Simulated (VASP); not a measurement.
The system is Sc2I.

```
Sc I
1.0
     0.00000    4.34137    4.34137
     4.34137    0.00000    4.34137
     4.34137    4.34137    0.00000
Sc I
4 2
Direct
  0.62500 0.62500 0.62500
  0.12500 0.62500 0.62500
  0.62500 0.62500 0.12500
  0.62500 0.12500 0.62500
  0.00000 0.00000 0.00000
  0.25000 0.25000 0.25000
```

* Program: VASP 6.6.1
* Task: relaxation of cell and atoms
* Functional: PBE
* Potentials or basis: VASP PAW PBE potentials, release 64 (Sc_sv, I)
* Cutoff: 600 eV
* k mesh: 8 × 8 × 8
* Occupations: gaussian, width 0.1 eV
* Spin: no spin polarisation

At the start: pressure 1.8 GPa; volume 27.27 Å³/atom.

Task: Where does the relaxation end?

Result: Over 3 steps the energy falls by 7.9 meV/atom and the volume is 28.72 Å³/atom (+5.3 %); space group Fd-3m (No. 227, to 0.1 Å) before and after.

The path:
| step | energy change (eV) | largest force (eV/Å) | pressure (GPa) | volume (Å³) |
| --- | --- | --- | --- | --- |
| 1 | 0.0000 | 0.0000 | 1.82 | 163.65 |
| 2 | -0.0464 | 0.0000 | 0.23 | 171.10 |
| 3 | -0.0473 | 0.0000 | 0.00 | 172.31 |

Final structure:
```yaml
crystal:
  lattice:
    - [0.00000, 4.41669, 4.41669]
    - [4.41669, 0.00000, 4.41669]
    - [4.41669, 4.41669, 0.00000]
  atoms:
    - { symbol: Sc, position: [0.62500, 0.62500, 0.62500] }
    - { symbol: Sc, position: [0.12500, 0.62500, 0.62500] }
    - { symbol: Sc, position: [0.62500, 0.62500, 0.12500] }
    - { symbol: Sc, position: [0.62500, 0.12500, 0.62500] }
    - { symbol: I, position: [0.00000, 0.00000, 0.00000] }
    - { symbol: I, position: [0.25000, 0.25000, 0.25000] }
```

Time and hardware: the PBE cell relaxation behind this (6 atoms in its input) took 6.3 min (wall time) on one MPI rank of AMD EPYC 9R45 (Zen 5). Command: `mpirun -np 1 vasp_std > vasp.out`. The host was shared with other jobs.
